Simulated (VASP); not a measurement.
Set up this calculation in VASP 6.6.1, as the native input.

* Task: single point
* Functional: r2SCAN
* Potentials or basis: VASP PAW PBE potentials, release 64 (Mg, Cd, Te)
* Cutoff: 580 eV
* k mesh: 4 × 3 × 1
* Occupations: fermi-dirac, width 0.05 eV
* Spin: no spin polarisation
* Dipole correction: no
* Further INCAR settings: ALGO = Normal; EDIFF = 1e-06; NBANDS = 66

The system is MgCdTe2 (an interface model).

```
Mg Cd Te
1.0
     3.24464   -3.24464    0.00000
     0.00000    0.00000    6.48928
   -12.86927  -12.86927    0.00000
Mg Cd Te
4 4 8
Cartesian
  -6.4752 -6.4752 6.4796
  -9.6663 -9.6663 6.4763
  -9.6429 -12.8876 3.2351
  -6.4498 -9.6944 3.2303
  -0.0025 -0.0025 6.4888
  -3.2462 -3.2462 6.4888
  -3.2455 -6.4902 3.2426
  -0.0013 -3.2459 3.2467
  -11.2558 -11.2558 1.6431
  -4.8722 -4.8722 1.6147
  -8.0707 -8.0707 1.6331
  -1.6243 -1.6243 1.6221
  -8.0455 -11.2901 4.8767
  -1.6243 -4.8689 4.8646
  -4.8615 -8.1061 4.8874
  -11.2443 -14.4890 4.8628
```

The input as run:

POSCAR

```
MgCdTe2
1.0
    3.2446380000     -3.2446380000      0.0000000000
    0.0000000000      0.0000000000      6.4892770000
  -12.8692710000    -12.8692710000      0.0000000000
Mg Cd Te
4 4 8
Direct
    0.0000000000      0.9985050000      0.5031540000
    0.0000000000      0.9979940000      0.7511150000
    0.5000000000      0.4985330000      0.8753590000
    0.5000000000      0.4977850000      0.6272370000
    0.0000000000      0.9999260000      0.0001980000
    0.0000000000      0.9999320000      0.2522420000
    0.5000000000      0.4996900000      0.3782540000
    0.5000000000      0.5003130000      0.1261620000
    0.0000000000      0.2532020000      0.8746260000
    0.0000000000      0.2488290000      0.3785890000
    0.0000000000      0.2516650000      0.6271300000
    0.0000000000      0.2499710000      0.1262180000
    0.5000000000      0.7515000000      0.7512290000
    0.5000000000      0.7496440000      0.2522750000
    0.5000000000      0.7531510000      0.5038210000
    0.5000000000      0.7493590000      0.9997960000
```

INCAR.step1

```
  ALGO = Normal
  EDIFF = 1E-5
  ENCUT = 580
  GGA = PE
  GGA_COMPAT = False
  ISMEAR = -1
  LASPH = True
  LCHARG = False
  LREAL = False
  LWAVE = True
  NBANDS = 66
  NELM = 120
  PREC = Accurate
  SIGMA = 0.05
```

INCAR.step2

```
  ALGO = Normal
  EDIFF = 1E-6
  ENCUT = 580
  GGA_COMPAT = False
  ISIF = 2
  ISMEAR = -1
  ISTART = 1
  LASPH = True
  LCHARG = True
  LELF = True
  LMIXTAU = True
  LREAL = False
  LVHAR = True
  LWAVE = False
  METAGGA = R2SCAN
  NBANDS = 66
  NELM = 120
  PREC = Accurate
  SIGMA = 0.05
```

KPOINTS

```
k-points
0
Gamma
  4 3 1
```

Potentials or basis: VASP PAW PBE potentials, release 64 (Mg, Cd, Te).

Command:

```bash
$ cat potpaw_PBE.64/Mg/POTCAR potpaw_PBE.64/Cd/POTCAR potpaw_PBE.64/Te/POTCAR > POTCAR
$ cp INCAR.step1 INCAR
$ mpirun -np 1 vasp_std > vasp.out
$ cp INCAR.step2 INCAR
$ mpirun -np 1 vasp_std > vasp.out
```

Results of the run:

| Property | Result |
| --- | --- |
| Pressure | 0.8 GPa |
| Largest force | 0.142 eV/Å |
| Band gap on the k mesh | 1.82 eV |

Caveat: the PAW data sets were made with another functional, which shifts forces and pressure a little; spin-orbit coupling is left out, which moves the levels of the heavy elements.

Run time: 28 min on 1 thread of Intel Xeon 8259CL, on a shared host, peak memory 0.79 GiB.
